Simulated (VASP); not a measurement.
# AlAs in VASP: a series of runs, part 2 of 2

VASP 6.6.1.

### Step 4. Single point, PBE+D3(BJ) (layers slid over each other)

The input, INCAR:

```
PREC     = Accurate       # precision mode
ENCUT    = 400            # plane-wave cutoff, eV
EDIFF    = 1E-6           # SCF threshold, eV
ISMEAR   = 0              # smearing method
SIGMA    = 0.05           # smearing width, eV
LREAL    = F              # projectors in reciprocal space
LASPH    = T              # aspherical terms in the spheres
NELM     = 120            # most SCF steps
ALGO     = Normal         # electronic algorithm
ISIF     = 2              # what is computed and relaxed
LWAVE    = F              # write WAVECAR
LCHARG   = T              # write CHGCAR
LDIPOL   = T            
IDIPOL   = 3            
DIPOL    = 0.5 0.5 0.407
GGA      = PE             # functional
IVDW     = 12             # dispersion correction
LELF     = T              # ELF
LVHAR    = T            
LVACPOTAV= T            
NBANDS   = 16             # bands
GGA_COMPAT= F            
NELMDL   = -8
```

The input, KPOINTS:

```
Automatic mesh
0
Gamma
  9 9 1
```

The input, POSCAR:

```
AlAs
1.0
    4.0381638196      0.0000000000      0.0000000000
   -2.0190819098      3.4971524524      0.0000000000
    0.0000000000      0.0000000000     18.4172774201
Al As
2 2
Direct
    0.3333333333      0.6666666667      0.2692384220
    1.0000000000      0.0000000000      0.5694260439
    0.6666666667      0.3333333333      0.2443357885
    0.6666666667      0.3333333333      0.5445234103
```

The run is started by

```console
cat potpaw_PBE.64/Al/POTCAR potpaw_PBE.64/As/POTCAR > POTCAR
mpirun -np 1 vasp_std > vasp.out
```

It took 63 s on 1 thread of Intel Xeon 8481C, shared host; peak memory 0.3 GiB.

It converged, with:

* Free energy: -17.3593 eV
* Largest force: 0.042 eV/Å
* Band gap on the k mesh: 0.98 eV (least direct gap 1.34 eV)
* Dispersion energy per atom: -0.150 eV

Forces in eV/Å, atoms in the order of the input:
```
Al   0.000  0.000  0.036
Al   0.000  0.000 -0.011
As   0.000  0.000  0.017
As   0.000  0.000 -0.042
```

Levels at points of the mesh, in eV from the valence-band top:
| k point | band 5 | band 6 | band 7 | band 8 | band 9 | band 10 | band 11 | band 12 |
| --- | --- | --- | --- | --- | --- | --- | --- | --- |
| (0.00, 0.00, 0.00) | -1.34 | -1.34 | -0.54 | -0.54 | 0.98 | 1.82 | 2.91 | 3.97 |

Caveat: the cell differs from its parent crystal (layers slid over each other).

### Step 5. Single point, PBE+D3(BJ) (layers slid over each other)

The input, INCAR:

```
PREC = Accurate
ENCUT = 400
EDIFF = 1E-6
ISMEAR = 0
SIGMA = 0.05
LREAL = False
LASPH = True
NELM = 120
ALGO = Normal
ISIF = 2
LWAVE = False
LCHARG = True
LDIPOL = True
IDIPOL = 3
DIPOL = 0.5 0.5 0.358
GGA = PE
IVDW = 12
LELF = True
LVHAR = True
LVACPOTAV = True
NBANDS = 16
GGA_COMPAT = False
NELMDL = -8
```

KPOINTS is that of step 4.

The input, POSCAR:

```
AlAs
1.0
    4.0381638196      0.0000000000      0.0000000000
   -2.0190819098      3.4971524524      0.0000000000
    0.0000000000      0.0000000000     18.4172774201
Al As
2 2
Direct
    0.3333333333      0.6666666667      0.2692384220
    1.0000000000      0.0000000000      0.4716917285
    0.6666666667      0.3333333333      0.2443357885
    0.6666666667      0.3333333333      0.4467890950
```

Potentials or basis: VASP PAW PBE potentials, release 64 (Al, As).

The run is started by

```console
cat potpaw_PBE.64/Al/POTCAR potpaw_PBE.64/As/POTCAR > POTCAR
mpirun -np 1 vasp_std > vasp.out
```

OUTCAR:

```text
PREC = Accurate
   ENCUT = 400
   EDIFF = 1E-6
   ISMEAR = 0
   LREAL = False
   LASPH = True
   NELM = 120
   ISIF = 2
   GGA = PE
   IVDW = 12
   NELMDL = -8
 IVDW          = 12

 ion  position               nearest neighbor table
   1  0.333  0.667  0.269-   3 2.38   3 2.38   3 2.38
   2  0.000  0.000  0.472-   4 2.38   4 2.38   4 2.38
   3  0.667  0.333  0.244-   1 2.38   1 2.38   1 2.38
   4  0.667  0.333  0.447-   2 2.38   2 2.38   2 2.38

  LATTYP: Found a hexagonal cell.
 ALAT       =     4.0381638196
 C/A-ratio  =     4.5608049210

  Lattice vectors:

 A1 = (   4.0381638196,   0.0000000000,   0.0000000000)
 A2 = (  -2.0190819098,   3.4971524524,   0.0000000000)
 A3 = (   0.0000000000,   0.0000000000,  18.4172774201)

Analysis of symmetry for initial positions (statically):
=====================================================================
 Subroutine PRICEL returns:
 Original cell was already a primitive cell.

 Routine SETGRP: Setting up the symmetry group for a
 hexagonal supercell.

 Subroutine GETGRP returns: Found  6 space group operations
 (whereof  6 operations were pure point group operations)
 out of a pool of 24 trial point group operations.

The static configuration has the point symmetry C_3v.

Analysis of symmetry for dynamics (positions and initial velocities):
=====================================================================
 Subroutine PRICEL returns:
 Original cell was already a primitive cell.

 Routine SETGRP: Setting up the symmetry group for a
 hexagonal supercell.

 Subroutine GETGRP returns: Found  6 space group operations
 (whereof  6 operations were pure point group operations)
 out of a pool of 24 trial point group operations.

The dynamic configuration has the point symmetry C_3v.

 Subroutine INISYM returns: Found  6 space group operations
 (whereof  6 operations are pure point group operations),
 and found     1 'primitive' translations
[... 109 lines left out ...]
  Thomas-Fermi vector in A             =   1.714184
   LORBIT       =      0    0 simple, 1 ext, 2 COOP (PROOUT), +10 PAW based schemes
   GGA     = PE    functional components
   LHFCALC =     F    Hartree Fock is set to
   AEXX    =    0.0000 exact exchange contribution
   IVDW    =    12    specifies the selected vdW correction
   LEPSILON=     F    determine dielectric tensor
   LRPA    =     F    only Hartree local field effects (RPA)
 non-spin polarized calculation
 Gauss-broadening in eV      SIGMA  =   0.05
  energy-cutoff  :      400.00
  volume of cell :      260.09
 maximum number of plane-waves:      4789
 NGX is ok and might be reduce to    28
   NGX = 13   NGY = 13   NGZ = 61

 number of electron      16.0000000 magnetization

 dipolmoment           0.000000      0.000000     -0.092513 electrons x Angstroem

 Free energy of the ion-electron system (eV)
  ---------------------------------------------------
  ext. energy  EPLUGINS =         0.00000000
  ---------------------------------------------------
  free energy    TOTEN  =       -16.57327700 eV

  energy without entropy =      -16.57327700  energy(sigma->0) =      -16.57327700

 E-fermi :  -1.1148     XC(G=0):  -4.0089

 val. band max:       -1.3540438352   @ k =   0.3333   0.3333   0.0000
 cond. band min:      -0.7254808727   @ k =   0.0000   0.0000   0.0000
 fundamental gap:      0.6285629625
 Fermi energy:        -1.1147852840

 k-point     1 :       0.0000    0.0000    0.0000
  band No.  band energies     occupation
      1     -13.4099      2.00000
      2     -12.7668      2.00000
      3      -5.1203      2.00000
      4      -3.3293      2.00000
      5      -3.0265      2.00000
      6      -3.0265      2.00000
[... 205 lines left out ...]
      3      -7.4109      2.00000
      4      -6.9044      2.00000
      5      -5.7002      2.00000
      6      -5.1469      2.00000
[... 8 lines left out ...]
     15       4.7236      0.00000
     16       5.0948      0.00000

------------------------ aborting loop because EDIFF is reached ----------------------------------------

 Edisp (eV)   -0.77781

 E8    (eV) :    -0.3528

  FORCE on cell =-STRESS in cart. coord.  units (eV):
  Direction    XX          YY          ZZ          XY          YZ          ZX
  --------------------------------------------------------------------------------------
  -------------------------------------------------------------------------------------
  Total      -0.07796    -0.07796     1.35635     0.00000     0.00000    -0.00000
  in kB      -0.48023    -0.48023     8.35524     0.00000     0.00000    -0.00000
  external pressure =        2.46 kB  Pullay stress =        0.00 kB

 VOLUME and BASIS-vectors are now :
 -----------------------------------------------------------------------------
  energy-cutoff  :      400.00
  volume of cell :      260.09
      direct lattice vectors                 reciprocal lattice vectors
     4.038163820  0.000000000  0.000000000     0.247637304  0.142973464  0.000000000
    -2.019081910  3.497152452  0.000000000     0.000000000  0.285946928  0.000000000
     0.000000000  0.000000000 18.417277420     0.000000000  0.000000000  0.054296842

 POSITION                                       TOTAL-FORCE (eV/Angst)
 -----------------------------------------------------------------------------------
     -0.00000      2.33143      4.95864         0.000000      0.000000     -0.030858
      0.00000      0.00000      8.68728        -0.000000      0.000000      0.262473
      2.01908      1.16572      4.50000        -0.000000     -0.000000     -0.309316
      2.01908      1.16572      8.22864         0.000000     -0.000000      0.077701
 -----------------------------------------------------------------------------------
    total drift:                               -0.000000      0.000000     -0.000124

  FREE ENERGIE OF THE ION-ELECTRON SYSTEM (eV)
  ---------------------------------------------------
  free  energy   TOTEN  =       -17.3510905904 eV

  energy  without entropy=      -17.3510905904  energy(sigma->0) =      -17.35109059

 vacuum level on the upper side and lower side of the slab         2.627         3.812
```

stdout:

```text
POSCAR found type information on POSCAR AlAs
 POSCAR found :  2 types and       4 ions
 scaLAPACK will be used
 LDA part: xc-table for (Slater+PW92), standard interpolation
 POSCAR, INCAR and KPOINTS ok, starting setup
 FFT: planning ... GRIDC
 FFT: planning ... GRID_SOFT
 FFT: planning ... GRID
 WAVECAR not read
 entering main loop
 -----------------------------------------------------------------------------
|                                                                             |
|           W    W    AA    RRRRR   N    N  II  N    N   GGGG   !!!           |
|           W    W   A  A   R    R  NN   N  II  NN   N  G    G  !!!           |
|           W    W  A    A  R    R  N N  N  II  N N  N  G       !!!           |
|           W WW W  AAAAAA  RRRRR   N  N N  II  N  N N  G  GGG   !            |
|           WW  WW  A    A  R   R   N   NN  II  N   NN  G    G                |
|           W    W  A    A  R    R  N    N  II  N    N   GGGG   !!!           |
|                                                                             |
|     Did not find any points to average over, which means that no vacuum     |
|     field-free region was found. Please increase the size of  your cell     |
|     in the dimension of the dipole correction to obtain accurate            |
|     workfunction values.                                                    |
|                                                                             |
 -----------------------------------------------------------------------------
```

It took 89 s on 1 thread of Intel Xeon 8481C, shared host; peak memory 0.3 GiB.

Results:

```
Free energy                : -17.3511 eV
Largest force              : 0.309 eV/Å
Band gap on the k mesh     : 0.63 eV (least direct gap 0.97 eV)
Dispersion energy per atom : -0.194 eV
```

Forces on the atoms (eV/Å):
```
Al   0.000  0.000 -0.031
Al   0.000  0.000  0.262
As   0.000  0.000 -0.309
As   0.000  0.000  0.078
```

Levels at points of the mesh, in eV from the valence-band top:
| k point | band 4 | band 5 | band 6 | band 7 | band 8 | band 9 | band 10 | band 11 | band 12 | band 13 |
| --- | --- | --- | --- | --- | --- | --- | --- | --- | --- | --- |
| (0.00, 0.00, 0.00) | -1.98 | -1.67 | -1.67 | -1.09 | -1.09 | 0.63 | 1.51 | 2.80 | 3.57 | 3.57 |

Caveat: the cell differs from its parent crystal (layers slid over each other); semilocal functionals underestimate gaps, and a narrow one can read as zero.

### Step 6. Single point, PBE+D3(BJ) (layers slid over each other)

The input, INCAR:

```
SYSTEM = AlAs
  PREC = Accurate
  ENCUT = 400
  EDIFF = 1E-6
  ISMEAR = 0
  SIGMA = 0.05
  LREAL = .FALSE.
  LASPH = .TRUE.
  NELM = 120
  ALGO = Normal
  ISIF = 2
  LWAVE = .FALSE.
  LCHARG = .FALSE.
  LDIPOL = .TRUE.
  IDIPOL = 3
  DIPOL = 0.5 0.5 0.380
  GGA = PE
  IVDW = 12
  NBANDS = 16
  GGA_COMPAT = .FALSE.
  NELMDL = -8
```

The input, KPOINTS:

```
Automatic mesh
0
G
  9 9 1
  0 0 0
```

The input, POSCAR:

```
AlAs
1.0
    4.0381638196      0.0000000000      0.0000000000
   -2.0190819098      3.4971524524      0.0000000000
    0.0000000000      0.0000000000     18.4172774201
Al As
2 2
Direct
    0.3333333333      0.6666666667      0.2692384220
    1.3333333333     -0.3333333333      0.5151292020
    0.6666666667      0.3333333333      0.2443357885
    1.0000000000      0.0000000000      0.4902265685
```

Potentials or basis: VASP PAW PBE potentials, release 64 (Al, As).

The run is started by

```console
cat potpaw_PBE.64/Al/POTCAR potpaw_PBE.64/As/POTCAR > POTCAR
mpirun -np 1 vasp_std > vasp.out
```

OUTCAR:

```text
SYSTEM = AlAs
   PREC = Accurate
   ENCUT = 400
   EDIFF = 1E-6
   ISMEAR = 0
   LREAL = .FALSE.
   LASPH = .TRUE.
   NELM = 120
   ISIF = 2
   GGA = PE
   IVDW = 12
   NELMDL = -8
 IVDW          = 12

 ion  position               nearest neighbor table
   1  0.333  0.667  0.269-   3 2.38   3 2.38   3 2.38
   2  0.333  0.667  0.515-   4 2.38   4 2.38   4 2.38
   3  0.667  0.333  0.244-   1 2.38   1 2.38   1 2.38
   4  0.000  0.000  0.490-   2 2.38   2 2.38   2 2.38

  LATTYP: Found a hexagonal cell.
 ALAT       =     4.0381638196
 C/A-ratio  =     4.5608049210

  Lattice vectors:

 A1 = (   4.0381638196,   0.0000000000,   0.0000000000)
 A2 = (  -2.0190819098,   3.4971524524,   0.0000000000)
 A3 = (   0.0000000000,   0.0000000000,  18.4172774201)

Analysis of symmetry for initial positions (statically):
=====================================================================
 Subroutine PRICEL returns:
 Original cell was already a primitive cell.

 Routine SETGRP: Setting up the symmetry group for a
 hexagonal supercell.

 Subroutine GETGRP returns: Found  6 space group operations
[... 166 lines left out ...]
 k-point     1 :       0.0000    0.0000    0.0000
  band No.  band energies     occupation
      1     -13.3385      2.00000
      2     -12.5600      2.00000
      3      -4.6815      2.00000
      4      -3.6162      2.00000
      5      -2.9892      2.00000
      6      -2.9892      2.00000
[... 205 lines left out ...]
      3      -7.3892      2.00000
      4      -6.6032      2.00000
      5      -5.6669      2.00000
      6      -4.8967      2.00000
[... 8 lines left out ...]
     15       4.8022      0.00000
     16       4.8815      0.00000

------------------------ aborting loop because EDIFF is reached ----------------------------------------

 vacuum level on the upper side and lower side of the slab       (xc-potential included)        -0.772         0.752

 Edisp (eV)   -0.67726

 E8    (eV) :    -0.3026

  FORCE on cell =-STRESS in cart. coord.  units (eV):
  Direction    XX          YY          ZZ          XY          YZ          ZX
  --------------------------------------------------------------------------------------
  -------------------------------------------------------------------------------------
  Total       0.01239     0.01239    -0.57774     0.00000    -0.00000     0.00000
  in kB       0.07632     0.07632    -3.55893     0.00000    -0.00000     0.00000
  external pressure =       -1.14 kB  Pullay stress =        0.00 kB

 VOLUME and BASIS-vectors are now :
 -----------------------------------------------------------------------------
  energy-cutoff  :      400.00
  volume of cell :      260.09
      direct lattice vectors                 reciprocal lattice vectors
     4.038163820  0.000000000  0.000000000     0.247637304  0.142973464  0.000000000
    -2.019081910  3.497152452  0.000000000     0.000000000  0.285946928  0.000000000
     0.000000000  0.000000000 18.417277420     0.000000000  0.000000000  0.054296842

 POSITION                                       TOTAL-FORCE (eV/Angst)
 -----------------------------------------------------------------------------------
     -0.00000      2.33143      4.95864         0.000000     -0.000000      0.099095
     -0.00000      2.33143      9.48728         0.000000     -0.000000     -0.026709
      2.01908      1.16572      4.50000        -0.000000     -0.000000      0.031392
      0.00000      0.00000      9.02864        -0.000000      0.000000     -0.103778
 -----------------------------------------------------------------------------------
    total drift:                               -0.000000     -0.000000      0.000155

  FREE ENERGIE OF THE ION-ELECTRON SYSTEM (eV)
  ---------------------------------------------------
  free  energy   TOTEN  =       -17.4558546015 eV

  energy  without entropy=      -17.4558546015  energy(sigma->0) =      -17.45585460

 vacuum level on the upper side and lower side of the slab         2.327         3.904
```

Run time: 61 s. Hardware: 1 thread of Intel Xeon 8481C, shared host; peak memory 0.3 GiB.

What came out:

```yaml
Free_energy: -17.4559 eV
Largest_force: 0.104 eV/Å
Band_gap_on_the_k_mesh: 1.01 eV (least direct gap 1.19 eV)
Dispersion_energy_per_atom: -0.169 eV
```

Forces on the atoms (eV/Å):
```
Al   0.000  0.000  0.099
Al   0.000  0.000 -0.027
As   0.000  0.000  0.031
As   0.000  0.000 -0.104
```

Caveat: the cell differs from its parent crystal (layers slid over each other).

### Step 7. The runs side by side

| cell | gap on the mesh (eV) | largest force (eV/Å) |
| --- | --- | --- |
| as given, atomic positions A | 0.98 | 0.04 |
| as given, atomic positions B | 0.80 | 0.14 |
| as given, atomic positions C | 0.98 | 0.04 |
| as given, atomic positions D | 0.63 | 0.31 |
| as given, atomic positions E | 1.01 | 0.10 |

Alike in all rows: task single point; level PBE+D3(BJ); potentials or basis VASP PAW PBE potentials, release 64 (Al, As); no spin polarisation; k mesh 9 × 9 × 1; cutoff (eV) 400; smearing gaussian 0.05 eV.

Caveats: semilocal functionals underestimate gaps, and a narrow one can read as zero (at least some runs).

Total energies depend on the potentials used, so only differences within one code and one set of settings carry meaning.
